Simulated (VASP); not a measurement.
Write the native input for VASP 6.6.1 that does the following.

```yaml
Task: single point
Functional: PBE
Potentials_or_basis: VASP PAW PBE potentials, release 64 (B)
Cutoff: 500 eV
k_mesh: 4 × 4 × 6
Occupations: gaussian, width 0.1 eV
Spin: no spin polarisation
Dipole_correction: no
Further_INCAR_settings: ALGO = Normal; EDIFF = 1e-06; NBANDS = 22
```

The structure of B lies in POSCAR:

```
B
1.0
    1.9352258976     -5.2347975368      0.0000000000
    1.9352258976      5.2347975368      0.0000000000
    0.0000000000      0.0000000000      2.9936177362
B
8
Direct
    0.7921843705      0.7077723874      0.7500000000
    0.2922276126      0.2078156295      0.7500000000
    0.7077723874      0.7921843705      0.2500000000
    0.2078156295      0.2922276126      0.2500000000
    0.9578261090      0.5422359937      0.7500000000
    0.4577640063      0.0421738910      0.7500000000
    0.5422359937      0.9578261090      0.2500000000
    0.0421738910      0.4577640063      0.2500000000
```

The cell was generated, and may not be a known phase.

These files were run (other wordings do the same):

INCAR

```
SYSTEM = B
ALGO = Normal
EDIFF = 1E-6
ENCUT = 500
GGA = PE
GGA_COMPAT = .False.
ISIF = 2
ISMEAR = 0
LASPH = .True.
LCHARG = .False.
LREAL = .False.
LWAVE = .False.
NBANDS = 22
NELM = 120
PREC = Accurate
SIGMA = 0.1
```

KPOINTS

```
k-points
0
Gamma
  4 4 6
  0 0 0
```

Potentials or basis: VASP PAW PBE potentials, release 64 (B).

Run with:

```sh
$ cat potpaw_PBE.64/B/POTCAR > POTCAR
$ mpirun -np 1 vasp_std > vasp.out
```

Results of the run:

```yaml
Pressure: 0.1 GPa
Largest_force: 0.032 eV/Å
Band_gap_on_the_k_mesh: zero (bands 12 and 13 overlap by 2.27 eV)
```

Caveat: the k points lie up to 0.43 Å⁻¹ apart, too coarse for converged energies and pressures of a metal.

It took 51 s on 1 thread of Intel Xeon 8481C, on a shared host, peak memory 0.19 GiB.
